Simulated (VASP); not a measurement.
# Ca7F16 (a cell with a defect) in VASP: single point with PBE

Aim: the single point of Ca7F16 (a cell with a defect) with PBE.

All numbers are computed with VASP 6.6.1; they aren't measurements. Logs are shortened: lines on timing, memory, paths and dates and some standing lists are left out, and cuts for length are marked.

## (1) The cell of the first run

The cell holds a defect, 23 atoms: a = 7.724 Å, b = 7.724 Å, c = 7.724 Å, α = 60.00°, β = 60.00°, γ = 60.00°.

## (2) Single point, PBE, collinear spin (atoms taken out, then relaxed in part)

The input, INCAR:

```
ALGO = Normal ; EDIFF = 1E-6
ENCUT = 520 ; GGA = PE
ISIF = 2 ; ISMEAR = -1
ISPIN = 2 ; LASPH = T
LCHARG = F ; LORBIT = 11
LREAL = Auto ; LWAVE = F
MAGMOM = 0 0 0 0 0 0 0 0.5 0.5 0.5 0 0.5 0 0 0 0 0 0 0.5 0 0.5 0.5 0.5 ; NBANDS = 112
NELECT = 183.0 ; NELM = 150
PREC = Accurate ; SIGMA = 0.01
```

The input, KPOINTS:

```
k-points
0
Gamma
  3 3 3
```

The input, POSCAR:

```
Ca7F16
1.0
    0.0000000000      5.4620000000      5.4620000000
    5.4620000000      0.0000000000      5.4620000000
    5.4620000000      5.4620000000      0.0000000000
Ca F
7 16
Direct
    0.0000000000      0.0000000000      0.5000000000
    0.0000000000      0.5000000000      0.0000000000
    0.0000000000      0.5000000000      0.5000000000
    0.5000000000      0.0000000000      0.0000000000
    0.5000000000      0.0000000000      0.5000000000
    0.5000000000      0.5000000000      0.0000000000
    0.5000000000      0.5000000000      0.5000000000
    0.1343854595      0.1343854595      0.1343854595
    0.1343854595      0.1343854595      0.5968436214
    0.1343854595      0.5968436214      0.1343854595
    0.1327632534      0.6224122489      0.6224122489
    0.5968436214      0.1343854595      0.1343854595
    0.6224122489      0.1327632534      0.6224122489
    0.6224122489      0.6224122489      0.1327632534
    0.6224122489      0.6224122489      0.6224122489
    0.3775877511      0.3775877511      0.3775877511
    0.3775877511      0.3775877511      0.8672367466
    0.3775877511      0.8672367466      0.3775877511
    0.4031563786      0.8656145405      0.8656145405
    0.8672367466      0.3775877511      0.3775877511
    0.8656145405      0.4031563786      0.8656145405
    0.8656145405      0.8656145405      0.4031563786
    0.8656145405      0.8656145405      0.8656145405
```

Potentials or basis: VASP PAW PBE potentials, release 64 (Ca_sv, F).

The run is started by

```
cat potpaw_PBE.64/Ca_sv/POTCAR potpaw_PBE.64/F/POTCAR > POTCAR
mpirun -np 1 vasp_std > vasp.out
```

OUTCAR:

```text
EDIFF = 1E-6
   ENCUT = 520
   GGA = PE
   ISIF = 2
   ISMEAR = -1
   ISPIN = 2
   LASPH = T
   LORBIT = 11
   LREAL = Auto
   NELECT = 183.0
   NELM = 150
   PREC = Accurate

 ion  position               nearest neighbor table
   1  0.000  0.000  0.500-   9 2.31  22 2.31   8 2.31  23 2.31  18 2.38  20 2.38  11 2.38  13 2.38

   2  0.000  0.500  0.000-  10 2.31  21 2.31   8 2.31  23 2.31  17 2.38  20 2.38  11 2.38  14 2.38

   3  0.000  0.500  0.500-   9 2.31  10 2.31  21 2.31  22 2.31  15 2.38  16 2.38  11 2.38  20 2.38
[... 11 lines left out ...]
  10  0.134  0.597  0.134-   2 2.31   3 2.31   6 2.31
  11  0.133  0.622  0.622-   7 2.32   2 2.38   1 2.38   3 2.38
  12  0.597  0.134  0.134-   4 2.31   5 2.31   6 2.31
  13  0.622  0.133  0.622-   7 2.32   4 2.38   1 2.38   5 2.38
  14  0.622  0.622  0.133-   7 2.32   4 2.38   2 2.38   6 2.38
  15  0.622  0.622  0.622-   7 2.32   5 2.38   6 2.38   3 2.38
  16  0.378  0.378  0.378-   7 2.32   5 2.38   6 2.38   3 2.38
  17  0.378  0.378  0.867-   7 2.32   4 2.38   2 2.38   6 2.38
  18  0.378  0.867  0.378-   7 2.32   4 2.38   1 2.38   5 2.38
  19  0.403  0.866  0.866-   4 2.31   5 2.31   6 2.31
  20  0.867  0.378  0.378-   7 2.32   2 2.38   1 2.38   3 2.38
  21  0.866  0.403  0.866-   2 2.31   3 2.31   6 2.31
  22  0.866  0.866  0.403-   1 2.31   3 2.31   5 2.31
  23  0.866  0.866  0.866-   1 2.31   2 2.31   4 2.31

  LATTYP: Found a face centered cubic cell.
 ALAT       =    10.9240000000

  Lattice vectors:

 A1 = (   0.0000000000,   5.4620000000,   5.4620000000)
 A2 = (   5.4620000000,   0.0000000000,   5.4620000000)
 A3 = (   5.4620000000,   5.4620000000,   0.0000000000)

Analysis of symmetry for initial positions (statically):
=====================================================================
 Subroutine PRICEL returns:
 Original cell was already a primitive cell.

 Routine SETGRP: Setting up the symmetry group for a
 face centered cubic supercell.

 Subroutine GETGRP returns: Found 48 space group operations
 (whereof 48 operations were pure point group operations)
 out of a pool of 48 trial point group operations.

The static configuration has the point symmetry O_h .

Analysis of symmetry for dynamics (positions and initial velocities):
=====================================================================
 Subroutine PRICEL returns:
 Original cell was already a primitive cell.

 Routine SETGRP: Setting up the symmetry group for a
 face centered cubic supercell.

 Subroutine GETGRP returns: Found 48 space group operations
 (whereof 48 operations were pure point group operations)
 out of a pool of 48 trial point group operations.

The dynamic configuration has the point symmetry O_h .

Analysis of structural, dynamic, and magnetic symmetry:
=====================================================================
 Subroutine PRICEL returns:
 Original cell was already a primitive cell.

 Routine SETGRP: Setting up the symmetry group for a
 face centered cubic supercell.

 Subroutine GETGRP returns: Found 48 space group operations
 (whereof 48 operations were pure point group operations)
 out of a pool of 48 trial point group operations.

The overall configuration has the point symmetry O_h .

 Subroutine INISYM returns: Found 48 space group operations
 (whereof 48 operations are pure point group operations),
 and found     1 'primitive' translations

----------------------------------------------------------------------------------------

                                     Primitive cell

  volume of cell :     325.9005

  direct lattice vectors                    reciprocal lattice vectors
     0.000000000  5.462000000  5.462000000    -0.091541560  0.091541560  0.091541560
     5.462000000  0.000000000  5.462000000     0.091541560 -0.091541560  0.091541560
     5.462000000  5.462000000  0.000000000     0.091541560  0.091541560 -0.091541560

  length of vectors
     7.724434478  7.724434478  7.724434478     0.158554633  0.158554633  0.158554633

  position of ions in fractional coordinates (direct lattice)
     0.000000000  0.000000000  0.500000000
     0.000000000  0.500000000  0.000000000
     0.000000000  0.500000000  0.500000000
     0.500000000  0.000000000  0.000000000
     0.500000000  0.000000000  0.500000000
     0.500000000  0.500000000  0.000000000
[... 15 lines left out ...]
     0.865614540  0.865614540  0.403156379
     0.865614540  0.865614540  0.865614540

  ion indices of the primitive-cell ions
   primitive index   ion index
                 1           1
                 2           2
                 3           3
                 4           4
                 5           5
                 6           6
[... 15 lines left out ...]
                22          22
                23          23

----------------------------------------------------------------------------------------

 KPOINTS: k-points

Automatic generation of k-mesh.
 Grid dimensions read from file:
 generate k-points for:    3    3    3

 Generating k-lattice:

  Cartesian coordinates                     Fractional coordinates (reciprocal lattice)
    -0.030513853  0.030513853  0.030513853     0.333333333  0.000000000  0.000000000
     0.030513853 -0.030513853  0.030513853     0.000000000  0.333333333  0.000000000
     0.030513853  0.030513853 -0.030513853     0.000000000  0.000000000  0.333333333

  Length of vectors
     0.052851544  0.052851544  0.052851544

  Shift w.r.t. Gamma in fractional coordinates (k-lattice)
     0.000000000  0.000000000  0.000000000

 Subroutine IBZKPT returns following result:
 ===========================================

 Found      4 irreducible k-points:

 Following reciprocal coordinates:
            Coordinates               Weight
  0.000000  0.000000  0.000000      1.000000
  0.333333  0.000000  0.000000      8.000000
  0.333333  0.333333  0.000000      6.000000
 -0.333333  0.333333  0.000000     12.000000
   k-points           NKPTS =      4   k-points in BZ     NKDIM =      4   number of bands    NBANDS=    112
   number of dos      NEDOS =    301   number of ions     NIONS =     23
   total plane-waves  NPLWV = 216000
   dimension x,y,z NGX =    60 NGY =   60 NGZ =   60
   dimension x,y,z NGXF=   120 NGYF=  120 NGZF=  120
   ions per type =               7  16
   NGX,Y,Z   is equivalent  to a cutoff of  12.91, 12.91, 12.91 a.u.
   NGXF,Y,Z  is equivalent  to a cutoff of  25.83, 25.83, 25.83 a.u.
 SYSTEM =  unknown system
   PREC   = accura    normal or accurate (medium, high low for compatibility)
   ISTART =      0    job   : 0-new  1-cont  2-samecut
   ICHARG =      2    charge: 1-file 2-atom 10-const
   ISPIN  =      2    spin polarized calculation?
   LNONCOLLINEAR =      F non collinear calculations
   LSORBIT =      F    spin-orbit coupling
   LASPH  =      T    aspherical Exc in radial PAW
   ENCUT  =  520.0 eV  38.22 Ry    6.18 a.u.  14.36 14.36 14.36*2*pi/ulx,y,z
   NELM   =    150;   NELMIN=  2; NELMDL= -5     # of ELM steps
   EDIFF  = 0.1E-05   stopping-criterion for ELM
   LREAL  =      T    real-space projection
   EDIFFG = 0.1E-04   stopping-criterion for IOM
   NSW    =      0    number of steps for IOM
   IBRION =     -1    ionic relax: 0-MD 1-quasi-New 2-CG
   NFREE  =      0    steps in history (QN), initial steepest desc. (CG)
   ISIF   =      2    stress and relaxation
   ISYM   =      2    0-nonsym 1-usesym 2-fastsym
   POTIM  = 0.5000    time-step for ionic-motion
   TEBEG  =    0.0;   TEEND  =   0.0 temperature during run
   PSTRESS=    0.0 pullay stress
   NELECT =     183.0000    total number of electrons
   NUPDOWN=      -1.0000    fix difference up-down
   EMIN   =  10.00;   EMAX   =-10.00  energy-range for DOS
   EFERMI =   0.00;   METHOD = LEGACY
   ISMEAR =    -1;   SIGMA  =   0.01  broadening in eV -4-tet -1-fermi 0-gaus
   EFERMI_NEDOS =   21; number of points for ismear=-14 and -15
   IALGO  =     38    algorithm
   IMIX   =      4    mixing-type and parameters
     AMIX     =   0.40;   BMIX     =  1.00
     AMIX_MAG =   1.60;   BMIX_MAG =  1.00
  volume/ion in A,a.u.               =      14.17        95.62
  Fermi-wavevector in a.u.,A,eV,Ry     =   1.350611  2.552284 24.819055  1.824149
  Thomas-Fermi vector in A             =   2.478101
   LORBIT       =     11    0 simple, 1 ext, 2 COOP (PROOUT), +10 PAW based schemes
   GGA     = PE    functional components
   LHFCALC =     F    Hartree Fock is set to
   AEXX    =    0.0000 exact exchange contribution
   IVDW    =     0    specifies the selected vdW correction
   LEPSILON=     F    determine dielectric tensor
   LRPA    =     F    only Hartree local field effects (RPA)
 spin polarized calculation
  energy-cutoff  :      520.00
  volume of cell :      325.90
 maximum number of plane-waves:      8801
 NGX is ok and might be reduce to    60

 number of electron     183.0000021 magnetization       0.9944416

 Free energy of the ion-electron system (eV)
  ---------------------------------------------------
  ext. energy  EPLUGINS =         0.00000000
  ---------------------------------------------------
  free energy    TOTEN  =      -124.80144260 eV

  energy without entropy =     -124.79734636  energy(sigma->0) =     -124.79939448

 E-fermi :  -1.6280     XC(G=0):  -9.2989

 val. band max:       -1.6489945293   @ k =  -0.3333   0.3333   0.0000
 cond. band min:      -1.6098168022   @ k =  -0.3333   0.3333   0.0000
 fundamental gap:      0.0391777271
 Fermi energy:        -1.6279708947

 spin component 1

 k-point     1 :       0.0000    0.0000    0.0000
  band No.  band energies     occupation
      1     -37.6958      1.00000
      2     -37.6634      1.00000
      3     -37.6634      1.00000
      4     -37.6634      1.00000
      5     -37.6610      1.00000
      6     -37.6515      1.00000
[... 413 lines left out ...]
    102       7.8331      0.00000
    103       7.8660      0.00000
 Fermi energy:        -1.6279708947

 spin component 2

 k-point     1 :       0.0000    0.0000    0.0000
  band No.  band energies     occupation
      1     -37.6969      1.00000
      2     -37.6650      1.00000
      3     -37.6650      1.00000
      4     -37.6650      1.00000
      5     -37.6616      1.00000
      6     -37.6531      1.00000
[... 413 lines left out ...]
    102       7.8409      0.00000
    103       7.8673      0.00000
 [bands above 103 left out]

------------------------ aborting loop because EDIFF is reached ----------------------------------------

  FORCE on cell =-STRESS in cart. coord.  units (eV):
  Direction    XX          YY          ZZ          XY          YZ          ZX
  --------------------------------------------------------------------------------------
  -------------------------------------------------------------------------------------
  Total       12.9891495     12.9891495     12.9891495      0.0000000      0.0000000      0.0000000
  in kB       63.8566621     63.8566621     63.8566621      0.0000000      0.0000000      0.0000000
  external PRESSURE =      63.8566621 kB  Pullay stress =       0.0000000 kB

 VOLUME and BASIS-vectors are now :
 -----------------------------------------------------------------------------
  energy-cutoff  :      520.00
  volume of cell :      325.90
      direct lattice vectors                 reciprocal lattice vectors
     0.000000000  5.462000000  5.462000000    -0.091541560  0.091541560  0.091541560
     5.462000000  0.000000000  5.462000000     0.091541560 -0.091541560  0.091541560
     5.462000000  5.462000000  0.000000000     0.091541560  0.091541560 -0.091541560

 POSITION                                       TOTAL-FORCE (eV/Angst)
 -----------------------------------------------------------------------------------
      2.73100      2.73100      0.00000         0.000000     -0.000000      0.000000
      2.73100      0.00000      2.73100         0.000000     -0.000000      0.000000
      5.46200      2.73100      2.73100         0.000000     -0.000000      0.000000
      0.00000      2.73100      2.73100         0.000000     -0.000000      0.000000
      2.73100      5.46200      2.73100         0.000000     -0.000000      0.000000
      2.73100      2.73100      5.46200         0.000000     -0.000000      0.000000
[... 15 lines left out ...]
      6.93003      6.93003      9.45597        -0.010543     -0.010543      0.010543
      9.45597      9.45597      9.45597         0.010543      0.010543      0.010543
 -----------------------------------------------------------------------------------
    total drift:                               -0.000000     -0.000000      0.000000

  FREE ENERGIE OF THE ION-ELECTRON SYSTEM (eV)
  ---------------------------------------------------
  free  energy   TOTEN  =      -124.8014425958 eV

  energy  without entropy=     -124.7973463618  energy(sigma->0) =     -124.79939448

 total charge

# of ion       s       p       d       tot
------------------------------------------
    1        2.024   5.876   0.233   8.132
    2        2.024   5.876   0.233   8.132
    3        2.024   5.876   0.233   8.132
    4        2.024   5.876   0.233   8.132
    5        2.024   5.876   0.233   8.132
    6        2.024   5.876   0.233   8.132
[... 15 lines left out ...]
   22        1.737   4.357   0.000   6.094
   23        1.737   4.357   0.000   6.094
--------------------------------------------------
tot         41.952 111.119   1.651 154.721

 magnetization (x)

# of ion       s       p       d       tot
------------------------------------------
    1       -0.000  -0.000  -0.002  -0.002
    2       -0.000  -0.000  -0.002  -0.002
    3       -0.000  -0.000  -0.002  -0.002
    4       -0.000  -0.000  -0.002  -0.002
    5       -0.000  -0.000  -0.002  -0.002
    6       -0.000  -0.000  -0.002  -0.002
[... 15 lines left out ...]
   22        0.001   0.085   0.000   0.086
   23        0.001   0.085   0.000   0.086
--------------------------------------------------
tot          0.004   0.898  -0.009   0.893
```

It took 6 min on 1 thread of Intel Xeon 6975P-C (Granite Rapids), shared host; peak memory 0.75 GiB.

Results:

```
Free energy                                           : -124.8014 eV
Largest force                                         : 0.018 eV/Å
Net moment                                            : 0.99 μB per cell
Site moments                                          : Ca -0.00; F +0.09, +0.03 (each value once) μB
Valence electrons inside the program's atomic spheres : Ca 8.13, 8.16 (each value once); F 6.09, 6.13 (each value once)
```

Forces on the atoms (eV/Å):
```
Ca   0.000  0.000  0.000
Ca   0.000  0.000  0.000
Ca   0.000  0.000  0.000
Ca   0.000  0.000  0.000
Ca   0.000  0.000  0.000
Ca   0.000  0.000  0.000
Ca   0.000  0.000  0.000
F   -0.011 -0.011 -0.011
F    0.011  0.011 -0.011
F    0.011 -0.011  0.011
F    0.005 -0.005 -0.005
F   -0.011  0.011  0.011
F   -0.005  0.005 -0.005
F   -0.005 -0.005  0.005
F    0.005  0.005  0.005
F   -0.005 -0.005 -0.005
F    0.005  0.005 -0.005
F    0.005 -0.005  0.005
F    0.011 -0.011 -0.011
F   -0.005  0.005  0.005
F   -0.011  0.011 -0.011
F   -0.011 -0.011  0.011
F    0.011  0.011  0.011
```

Caveat: the cell carries a net charge on a neutralising background, which shifts energy and pressure; the cell differs from its parent crystal (atoms taken out, then relaxed in part); the cell is charged against a uniform background, so pressure and absolute levels hang on convention.
